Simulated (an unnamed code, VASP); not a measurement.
**Two plane-wave programs on Ru**

```
Ru
1.0
     2.70580    0.00000    0.00000
    -1.35290    2.34329    0.00000
     0.00000    0.00000    4.28190
Ru
2
Cartesian
  0.0000 1.5622 1.0705
  1.3529 0.7811 3.2114
```

Alike in both runs: task relaxation of cell and atoms; functional r2SCAN; k mesh 20 × 20 × 12; occupations fermi-dirac, width 0.05 eV; no spin polarisation.

|  | VASP | unnamed code |
| --- | --- | --- |
| version | VASP 6.6.1 | unnamed code |
| potentials or method | VASP PAW PBE potentials, release 64 (Ru_pv) | PAW with the unnamed code's default frozen-core files, scalar-relativistic |
| plane-wave cutoff (eV) | 550 | 500 |
| valence electrons in the cell | 28 | 32 |

|  | VASP | unnamed code | unnamed code less VASP |
| --- | --- | --- | --- |
| relaxed volume (Å³/atom) | 13.55 | 13.49 | -0.060 |
| relaxed length of the cell vector where the two differ most in proportion (Å) | 4.267 | 4.260 | -0.0067 |

VASP's potentials were made for PBE, not for r2SCAN. VASP's potentials hold 28 valence electrons a cell and the unnamed code's 32, so a difference there can come from the potentials and not from the codes.

How long it took:

- unnamed code: 34 s of wall time on 1 thread of an Intel Xeon 6975P-C (Granite Rapids), started by `dft run input.yaml --threads 1 --pin off --max-ram 3072MiB --backend cpu --events-out ev --progress --plain --runs-dir out`.

Each run was timed once on a shared host, so it is rough. The unnamed code's time covers its whole relaxation, of 5 steps. The unnamed code was a development build.
